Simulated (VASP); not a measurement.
# Al2O3 (P-6m2) in VASP: notebook

The runs below take Al2O3 through relaxation of cell and atoms, single point, with LDA.

All numbers are computed with VASP 6.6.1; they aren't measurements. Logs are shortened: lines on timing, memory, paths and dates and some standing lists are left out, and cuts for length are marked.

### 1 The cell of the first run

The structure is hexagonal, space group P-6m2 (No. 187). Conventional cell: a = 2.884 Å, b = 2.884 Å, c = 9.337 Å, α = 90.00°, β = 90.00°, γ = 120.00°. Al (site symmetry 3m) has 6 O at 1.80 to 2.18 Å within 2.4 Å. Within 2.4 Å of O (site symmetry 3m) lie 3 Al at 1.80 Å. Within 2.9 Å of O (site symmetry -6m2) lie 6 Al at 2.18 Å and 12 O at 2.66 to 2.88 Å.

### 2 Relaxation of cell and atoms, LDA

File INCAR:

```
PREC     = Accurate       # precision mode
ENCUT    = 600            # plane-wave cutoff, eV
EDIFF    = 1E-7           # SCF threshold, eV
ISMEAR   = 0              # smearing method
SIGMA    = 0.02           # smearing width, eV
LREAL    = F              # projectors in reciprocal space
LASPH    = T              # aspherical terms in the spheres
NELM     = 80             # most SCF steps
ALGO     = Normal         # electronic algorithm
ISIF     = 3              # what is computed and relaxed
LWAVE    = F              # write WAVECAR
LCHARG   = F              # write CHGCAR
IBRION   = 2              # ionic algorithm
NSW      = 100            # ionic steps
EDIFFG   = -0.005         # ionic threshold
```

File KPOINTS:

```
regular mesh
0
Gamma
  12 12 4
```

File POSCAR:

```
Al2O3
1.0
    2.8843249483      0.0000000000      0.0000000000
   -1.4421624742      2.4978986780      0.0000000000
    0.0000000000      0.0000000000      9.3367544600
Al O
2 3
Direct
    0.0000000000      0.0000000000      0.1499923300
    0.0000000000      0.0000000000      0.8500076700
    0.3333333300      0.6666666700      0.2223169200
    0.6666666700      0.3333333300      0.0000000000
    0.3333333300      0.6666666700      0.7776830800
```

Potentials or basis: VASP PAW LDA potentials, release 64 (Al, O).

The run is started by

```console
$ cat potpaw_LDA.64/Al/POTCAR potpaw_LDA.64/O/POTCAR > POTCAR
$ mpirun -np 1 vasp_std > vasp.out
```

OUTCAR:

```text
PREC = Accurate
   ENCUT = 600
   EDIFF = 1E-7
   ISMEAR = 0
   LREAL = F
   LASPH = T
   NELM = 80
   ISIF = 3
   IBRION = 2
   NSW = 100
   EDIFFG = -0.005

 ion  position               nearest neighbor table
   1  0.000  0.000  0.150-   3 1.80   3 1.80   3 1.80   4 2.18   4 2.18   4 2.18   2 2.80
   2  0.000  0.000  0.850-   5 1.80   5 1.80   5 1.80   4 2.18   4 2.18   4 2.18   1 2.80
   3  0.333  0.667  0.222-   1 1.80   1 1.80   1 1.80
   4  0.667  0.333  0.000-   1 2.18   2 2.18   1 2.18   2 2.18   1 2.18   2 2.18
   5  0.333  0.667  0.778-   2 1.80   2 1.80   2 1.80

  LATTYP: Found a hexagonal cell.
 ALAT       =     2.8843249483
 C/A-ratio  =     3.2370674689

  Lattice vectors:

 A1 = (   2.8843249483,   0.0000000000,   0.0000000000)
 A2 = (  -1.4421624742,   2.4978986780,   0.0000000000)
 A3 = (   0.0000000000,   0.0000000000,   9.3367544600)

Analysis of symmetry for initial positions (statically):
=====================================================================
 Subroutine PRICEL returns:
 Original cell was already a primitive cell.

 Routine SETGRP: Setting up the symmetry group for a
 hexagonal supercell.

 Subroutine GETGRP returns: Found 12 space group operations
 (whereof 12 operations were pure point group operations)
 out of a pool of 24 trial point group operations.

The static configuration has the point symmetry D_3h.

Analysis of symmetry for dynamics (positions and initial velocities):
=====================================================================
 Subroutine PRICEL returns:
 Original cell was already a primitive cell.

 Routine SETGRP: Setting up the symmetry group for a
 hexagonal supercell.

 Subroutine GETGRP returns: Found 12 space group operations
 (whereof 12 operations were pure point group operations)
 out of a pool of 24 trial point group operations.

The dynamic configuration has the point symmetry D_3h.

 Subroutine INISYM returns: Found 12 space group operations
 (whereof 12 operations are pure point group operations),
 and found     1 'primitive' translations

----------------------------------------------------------------------------------------

                                     Primitive cell

  volume of cell :      67.2690

  direct lattice vectors                    reciprocal lattice vectors
     2.884324948  0.000000000  0.000000000     0.346701574  0.200168247  0.000000000
    -1.442162474  2.497898678  0.000000000     0.000000000  0.400336494  0.000000000
     0.000000000  0.000000000  9.336754460     0.000000000  0.000000000  0.107103598

  length of vectors
     2.884324948  2.884324948  9.336754460     0.400336494  0.400336494  0.107103598

  position of ions in fractional coordinates (direct lattice)
     0.000000000  0.000000000  0.149992330
     0.000000000  0.000000000  0.850007670
     0.333333330  0.666666670  0.222316920
     0.666666670  0.333333330  0.000000000
     0.333333330  0.666666670  0.777683080

  ion indices of the primitive-cell ions
   primitive index   ion index
                 1           1
                 2           2
                 3           3
                 4           4
                 5           5

----------------------------------------------------------------------------------------

 KPOINTS: regular mesh

Automatic generation of k-mesh.
 Grid dimensions read from file:
 generate k-points for:   12   12    4

 Generating k-lattice:

  Cartesian coordinates                     Fractional coordinates (reciprocal lattice)
     0.028891798  0.016680687  0.000000000     0.083333333  0.000000000  0.000000000
     0.000000000  0.033361375  0.000000000     0.000000000  0.083333333  0.000000000
     0.000000000  0.000000000  0.026775900     0.000000000  0.000000000  0.250000000

  Length of vectors
     0.033361375  0.033361375  0.026775900

  Shift w.r.t. Gamma in fractional coordinates (k-lattice)
     0.000000000  0.000000000  0.000000000

 Subroutine IBZKPT returns following result:
 ===========================================

 Found     57 irreducible k-points:

 Following reciprocal coordinates:
            Coordinates               Weight
  0.000000  0.000000  0.000000      1.000000
  0.083333  0.000000  0.000000      6.000000
  0.166667  0.000000  0.000000      6.000000
  0.250000  0.000000  0.000000      6.000000
  0.333333 -0.000000  0.000000      6.000000
  0.416667  0.000000  0.000000      6.000000
[... 16 lines left out ...]
  0.250000  0.000000  0.250000     12.000000
  0.333333 -0.000000  0.250000     12.000000
 [... further k-points ...]
   k-points           NKPTS =     57   k-points in BZ     NKDIM =     57   number of bands    NBANDS=     16
   number of dos      NEDOS =    301   number of ions     NIONS =      5
   total plane-waves  NPLWV =  46080
   dimension x,y,z NGX =    24 NGY =   24 NGZ =   80
   dimension x,y,z NGXF=    48 NGYF=   48 NGZF=  160
   ions per type =               2   3
   NGX,Y,Z   is equivalent  to a cutoff of  13.83, 13.83, 14.24 a.u.
   NGXF,Y,Z  is equivalent  to a cutoff of  27.67, 27.67, 28.49 a.u.
 SYSTEM =  unknown system
   PREC   = accura    normal or accurate (medium, high low for compatibility)
   ISTART =      0    job   : 0-new  1-cont  2-samecut
   ICHARG =      2    charge: 1-file 2-atom 10-const
   ISPIN  =      1    spin polarized calculation?
   LNONCOLLINEAR =      F non collinear calculations
   LSORBIT =      F    spin-orbit coupling
   LASPH  =      T    aspherical Exc in radial PAW
   ENCUT  =  600.0 eV  44.10 Ry    6.64 a.u.   5.76  5.76 18.65*2*pi/ulx,y,z
   NELM   =     80;   NELMIN=  2; NELMDL= -5     # of ELM steps
   EDIFF  = 0.1E-06   stopping-criterion for ELM
   LREAL  =      F    real-space projection
   EDIFFG = -.5E-02   stopping-criterion for IOM
   NSW    =    100    number of steps for IOM
   IBRION =      2    ionic relax: 0-MD 1-quasi-New 2-CG
   NFREE  =      1    steps in history (QN), initial steepest desc. (CG)
   ISIF   =      3    stress and relaxation
   ISYM   =      2    0-nonsym 1-usesym 2-fastsym
   POTIM  = 0.5000    time-step for ionic-motion
   TEBEG  =    0.0;   TEEND  =   0.0 temperature during run
   PSTRESS=    0.0 pullay stress
   NELECT =      24.0000    total number of electrons
   NUPDOWN=      -1.0000    fix difference up-down
   EMIN   =  10.00;   EMAX   =-10.00  energy-range for DOS
   EFERMI =   0.00;   METHOD = LEGACY
   ISMEAR =     0;   SIGMA  =   0.02  broadening in eV -4-tet -1-fermi 0-gaus
   EFERMI_NEDOS =   21; number of points for ismear=-14 and -15
   IALGO  =     38    algorithm
   IMIX   =      4    mixing-type and parameters
     AMIX     =   0.40;   BMIX     =  1.00
     AMIX_MAG =   1.60;   BMIX_MAG =  1.00
  volume/ion in A,a.u.               =      13.45        90.79
  Fermi-wavevector in a.u.,A,eV,Ry     =   1.161111  2.194181 18.343074  1.348178
  Thomas-Fermi vector in A             =   2.297686
   LORBIT       =      0    0 simple, 1 ext, 2 COOP (PROOUT), +10 PAW based schemes
   GGA     = CA    functional components
   LHFCALC =     F    Hartree Fock is set to
   AEXX    =    0.0000 exact exchange contribution
   IVDW    =     0    specifies the selected vdW correction
   LEPSILON=     F    determine dielectric tensor
   LRPA    =     F    only Hartree local field effects (RPA)
 conjugate gradient relaxation of ions
 non-spin polarized calculation
 Gauss-broadening in eV      SIGMA  =   0.02
  energy-cutoff  :      600.00
  volume of cell :       67.27
 maximum number of plane-waves:      2264
 NGX is ok and might be reduce to    24
   NGX = 11   NGY = 11   NGZ = 37

--------------------------------------- Ionic step        1  -------------------------------------------

 number of electron      23.9999992 magnetization

 Free energy of the ion-electron system (eV)
  ---------------------------------------------------
  ext. energy  EPLUGINS =         0.00000000
  ---------------------------------------------------
  free energy    TOTEN  =       -40.10289015 eV

  energy without entropy =      -40.10289015  energy(sigma->0) =      -40.10289015

------------------------ aborting loop because EDIFF is reached ----------------------------------------

  FORCE on cell =-STRESS in cart. coord.  units (eV):
  Direction    XX          YY          ZZ          XY          YZ          ZX
  --------------------------------------------------------------------------------------
  -------------------------------------------------------------------------------------
  Total       -3.0690658     -3.0690658     -2.1816919      0.0000000     -0.0000000      0.0000000
  in kB      -73.0973837    -73.0973837    -51.9623823      0.0000000     -0.0000000      0.0000000
  external PRESSURE =     -66.0523832 kB  Pullay stress =       0.0000000 kB
[... 98 lines left out ...]
  FREE ENERGIE OF THE ION-ELECTRON SYSTEM (eV)
  ---------------------------------------------------
  free  energy   TOTEN  =       -40.1630443511 eV

  energy  without entropy=      -40.1630443511  energy(sigma->0) =      -40.16304435

 E-fermi :   2.1958     XC(G=0):  -9.9301

 val. band max:        2.0398046274   @ k =   0.1667   0.0000   0.0000
 cond. band min:       7.0319768148   @ k =   0.0000   0.0000   0.0000
 fundamental gap:      4.9921721873
 Fermi energy:         2.1958286585

 k-point     1 :       0.0000    0.0000    0.0000
  band No.  band energies     occupation
      1     -16.7781      2.00000
      2     -15.6387      2.00000
      3     -14.2782      2.00000
      4      -3.0904      2.00000
      5      -0.2551      2.00000
      6       0.3864      2.00000
[... 8 lines left out ...]
     15      10.3295      0.00000
     16      11.9404      0.00000
[... 420 lines left out ...]
  band No.  band energies     occupation
      1     -15.5104      2.00000
      2     -14.7724      2.00000
      3     -13.9906      2.00000
      4      -3.4494      2.00000
      5      -3.2505      2.00000
      6      -1.8785      2.00000
[... 8 lines left out ...]
     15      11.6611      0.00000
     16      12.6765      0.00000

 [... further k-points ...]

[... ionic steps 4 to 42 ...]

--------------------------------------- Ionic step       43  -------------------------------------------

 number of electron      24.0000004 magnetization

------------------------ aborting loop because EDIFF is reached ----------------------------------------

  FORCE on cell =-STRESS in cart. coord.  units (eV):
  Direction    XX          YY          ZZ          XY          YZ          ZX
  --------------------------------------------------------------------------------------
  -------------------------------------------------------------------------------------
  Total       -0.0397838     -0.0397838     -0.0414831      0.0000000      0.0000000     -0.0000000
  in kB       -1.2443147     -1.2443147     -1.2974650      0.0000000      0.0000000     -0.0000000
  external PRESSURE =      -1.2620315 kB  Pullay stress =       0.0000000 kB
[... 63 lines left out ...]
  energy  without entropy=      -40.2117470234  energy(sigma->0) =      -40.21174702

--------------------------------------- Ionic step       45  -------------------------------------------

 number of electron      24.0000004 magnetization

 Free energy of the ion-electron system (eV)
  ---------------------------------------------------
  ext. energy  EPLUGINS =         0.00000000
  ---------------------------------------------------
  free energy    TOTEN  =       -40.21177549 eV

  energy without entropy =      -40.21177549  energy(sigma->0) =      -40.21177549

 E-fermi :   3.6872     XC(G=0): -10.8687

 val. band max:        3.5434578159   @ k =   0.0833   0.0833   0.0000
 cond. band min:       8.3055359914   @ k =   0.0000   0.0000   0.0000
 fundamental gap:      4.7620781754
 Fermi energy:         3.6871868406

 k-point     1 :       0.0000    0.0000    0.0000
  band No.  band energies     occupation
      1     -15.4988      2.00000
      2     -14.2216      2.00000
      3     -13.0049      2.00000
      4      -1.7730      2.00000
      5       0.8609      2.00000
      6       1.7731      2.00000
[... 8 lines left out ...]
     15      12.1073      0.00000
     16      14.8925      0.00000
[... 420 lines left out ...]
  band No.  band energies     occupation
      1     -14.2139      2.00000
      2     -13.3665      2.00000
      3     -12.6821      2.00000
      4      -2.1078      2.00000
      5      -1.9770      2.00000
      6      -0.5228      2.00000
[... 8 lines left out ...]
     15      13.1748      0.00000
     16      14.3071      0.00000

 [... further k-points ...]
[... 5 lines left out ...]
  --------------------------------------------------------------------------------------
  -------------------------------------------------------------------------------------
  Total       -0.0031116     -0.0031116      0.0014360      0.0000000      0.0000000     -0.0000000
  in kB       -0.0974088     -0.0974088      0.0449542      0.0000000      0.0000000     -0.0000000
  external PRESSURE =      -0.0499545 kB  Pullay stress =       0.0000000 kB
[... 20 lines left out ...]
  FREE ENERGIE OF THE ION-ELECTRON SYSTEM (eV)
  ---------------------------------------------------
  free  energy   TOTEN  =       -40.2117754885 eV

  energy  without entropy=      -40.2117754885  energy(sigma->0) =      -40.21177549

 reached required accuracy - stopping structural energy minimisation
```

Wall time 26 min (1 thread of Intel Xeon Platinum 8488C (Sapphire Rapids), shared host); peak memory 0.22 GiB.

Results:

```yaml
Free_energy: -40.2118 eV
Relaxed_volume: 10.24 Å³/atom
Relaxed_cell: a = 2.842 Å, b = 2.842 Å, c = 7.315 Å, α = 90.00°, β = 90.00°, γ = 120.00°
Space_group_after_relaxing_to_0.1_Å: P-6m2 (No. 187)
Energy_gained_by_relaxing: 21.8 meV/atom
Ionic_steps: 45
Pressure_after_relaxing: 0.0 GPa
Band_gap_on_the_k_mesh: 4.76 eV (least direct gap 4.93 eV)
```

Step by step:
| step | energy change (eV) | largest force (eV/Å) | pressure (GPa) | volume (Å³) |
| --- | --- | --- | --- | --- |
| 1 | 0.0000 | 0.5013 | -6.61 | 67.27 |
| 3 | -0.0602 | 0.3687 | -0.43 | 64.80 |
| 5 | -0.0652 | 0.0213 | -0.11 | 64.45 |
| 7 | -0.0653 | 0.0252 | 0.06 | 64.36 |
| 9 | -0.0653 | 0.0378 | 0.10 | 64.31 |
| 11 | -0.0657 | 0.0440 | -0.10 | 64.20 |
| 13 | -0.0657 | 0.0476 | -0.20 | 64.15 |
| 15 | -0.0659 | 0.0529 | -0.20 | 64.08 |
| 17 | -0.0668 | 0.0732 | -0.18 | 63.77 |
| 19 | -0.0693 | 0.1651 | -0.08 | 62.51 |
| 21 | -0.0712 | 0.3453 | 0.15 | 60.80 |
| 23 | -0.0722 | 0.3439 | 0.10 | 60.51 |
| 25 | -0.0764 | 0.3363 | -0.08 | 59.36 |
| 27 | -0.0934 | 0.2717 | -0.18 | 54.73 |
| 29 | -0.0857 | 0.4393 | 1.36 | 53.36 |
| 31 | -0.0726 | 0.4814 | 2.41 | 49.74 |
| 33 | -0.0800 | 0.4205 | 1.87 | 49.81 |
| 35 | -0.0799 | 0.4153 | 1.85 | 49.77 |
| 37 | -0.0890 | 0.3342 | 1.30 | 50.05 |
| 39 | -0.1074 | 0.0608 | -1.06 | 51.34 |
| 41 | -0.1085 | 0.0102 | -0.59 | 51.30 |
| 43 | -0.1088 | 0.0468 | -0.13 | 51.23 |
| 45 | -0.1089 | 0.0017 | 0.00 | 51.18 |

Final structure:
```
CELL_PARAMETERS angstrom
2.84240 0.00000 0.00000
-1.42120 2.46159 0.00000
0.00000 0.00000 7.31468
ATOMIC_POSITIONS crystal
Al 0.00000 0.00000 0.18774
Al 0.00000 0.00000 0.81226
O 0.33333 0.66667 0.27892
O 0.66667 0.33333 0.00000
O 0.33333 0.66667 0.72108
```

Caveat: the volume moved by over 15 % at a fixed basis, so the end points are rough. A k mesh can miss the band edges.

### 3 Single point, LDA

File INCAR:

```
PREC = Accurate
ENCUT = 520
EDIFF = 1E-7
ISMEAR = 0
SIGMA = 0.05
LREAL = False
LASPH = True
NELM = 60
ALGO = Normal
ISIF = 2
LWAVE = False
LCHARG = False
GGA = CA
NBANDS = 35
```

File KPOINTS:

```
Automatic mesh
0
Gamma
  8 8 8
```

File POSCAR:

```
Al2O3
1.0
   -2.8381078600      0.0000000000      0.0000000000
    0.0000000000      4.9157470108      0.0000000000
    1.4190539300     -2.4578735054     -9.3399493125
Al O
4 6
Direct
    0.4265193591      0.4265193591      0.8530387182
    0.9265193591      0.9265193591      0.8530387182
    0.0734806409      0.0734806409      0.1469612818
    0.5734806409      0.5734806409      0.1469612818
    0.8907886161      0.2241219495      0.7815772322
    0.3907886161      0.7241219495      0.7815772322
    0.5000000000      0.1666666667      0.0000000000
    1.0000000000      0.6666666667      0.0000000000
    0.6092113839      0.9425447172      0.2184227678
    0.1092113839      0.4425447172      0.2184227678
```

Potentials or basis: VASP PAW LDA potentials, release 64 (Al, O).

The run is started by

```console
$ cat potpaw_LDA.64/Al/POTCAR potpaw_LDA.64/O/POTCAR > POTCAR
$ mpirun -np 1 vasp_std > vasp.out
```

Run time: 7.2 min. Hardware: 1 thread of Intel Xeon Platinum 8488C (Sapphire Rapids), shared host; peak memory 0.42 GiB.

The run converged. Its results:

| Quantity | Value |
| --- | --- |
| Free energy | -80.3003 eV |
| Pressure | 0.7 GPa |
| Largest force | 0.039 eV/Å |
| Band gap on the k mesh | 5.16 eV |

Forces in eV/Å, atoms in the order of the input:
```
Al   0.000  0.000 -0.011
Al   0.000  0.000 -0.011
Al   0.000  0.000  0.011
Al   0.000  0.000  0.011
O    0.000  0.000  0.039
O    0.000  0.000  0.039
O    0.000  0.000  0.000
O    0.000  0.000  0.000
O    0.000  0.000 -0.039
O    0.000  0.000 -0.039
```

Stress tensor (GPa, compression positive):
```
1.01 0.00 0.00
0.00 1.01 0.00
0.00 0.00 0.12
```

Levels at points of the mesh, in eV from the valence-band top:
| k point | band 21 | band 22 | band 23 | band 24 | band 25 | band 26 | band 27 | band 28 |
| --- | --- | --- | --- | --- | --- | --- | --- | --- |
| (0.00, 0.00, 0.00) | -0.61 | -0.61 | -0.57 | -0.28 | 5.16 | 7.62 | 7.92 | 8.20 |
| (0.50, 0.00, 0.00) | -0.60 | -0.60 | -0.20 | -0.20 | 9.21 | 9.21 | 10.06 | 10.06 |
| (0.00, 0.50, 0.00) | -0.83 | -0.83 | -0.08 | -0.08 | 7.41 | 7.41 | 8.70 | 8.70 |
| (0.50, 0.50, 0.00) | -0.86 | -0.85 | -0.58 | -0.57 | 7.91 | 7.92 | 9.09 | 9.13 |
| (0.00, 0.00, 0.50) | -0.61 | -0.61 | -0.58 | -0.33 | 5.29 | 7.30 | 7.91 | 8.17 |

A k mesh can miss the band edges.
